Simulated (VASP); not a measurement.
**ScAl14: single point with PBE**

System: ScAl14, a slab with vacuum.

```
CELL_PARAMETERS angstrom
4.28592 2.47448 0.00000
-4.28592 2.47448 0.00000
0.00000 0.00000 21.33185
ATOMIC_POSITIONS crystal
Al 0.00092 0.00000 0.27407
Al 0.33241 0.66575 0.27407
Al 0.66667 0.33425 0.27407
Al 0.33073 0.00000 0.38685
Al 0.66667 0.66407 0.38685
Al 0.00260 0.33593 0.38685
Al 0.00000 0.66667 0.50000
Al 0.33333 0.33333 0.50000
Al 0.00260 0.00000 0.61315
Al 0.33073 0.66407 0.61315
Al 0.66667 0.33593 0.61315
Al 0.33242 0.00000 0.72593
Al 0.66667 0.66575 0.72593
Al 0.00092 0.33425 0.72593
Sc 0.66667 0.00000 0.49999
```

* Program: VASP 6.6.1
* Task: single point
* Functional: PBE
* Potentials or basis: VASP PAW PBE potentials, release 64 (Al, Sc_sv)
* Cutoff: 400 eV
* k mesh: 6 × 6 × 1
* Occupations: methfessel-paxton, width 0.1 eV
* Spin: no spin polarisation

- Largest force: 0.059 eV/Å
- Band gap on the k mesh: zero (an odd number of electrons rules out a gap without spin polarisation)

Forces in eV/Å, atoms in the order of the input:
```
Al  -0.051 -0.029 -0.004
Al   0.000  0.059 -0.004
Al   0.051 -0.029 -0.004
Al   0.041  0.024  0.021
Al  -0.041  0.024  0.021
Al   0.000 -0.047  0.021
Al   0.000  0.000  0.000
Al   0.000  0.000  0.000
Al  -0.041 -0.024 -0.022
Al   0.000  0.047 -0.022
Al   0.041 -0.024 -0.022
Al   0.051  0.029  0.004
Al  -0.051  0.029  0.004
Al   0.000 -0.059  0.004
Sc   0.000  0.000  0.001
```

Levels at points of the mesh, in eV from the Fermi level:
| k point | band 23 | band 24 | band 25 | band 26 | band 27 | band 28 | band 29 | band 30 |
| --- | --- | --- | --- | --- | --- | --- | --- | --- |
| (0.00, 0.00, 0.00) | -1.76 | -1.76 | -1.55 | -1.02 | -0.37 | -0.37 | -0.30 | -0.05 |
| (0.50, 0.00, 0.00) | -1.68 | -1.19 | -0.07 | 0.02 | 0.27 | 0.53 | 0.57 | 1.19 |

Wall time 4 min on 1 thread of Intel Xeon 8481C, with other jobs on the host, peak memory 0.39 GiB.
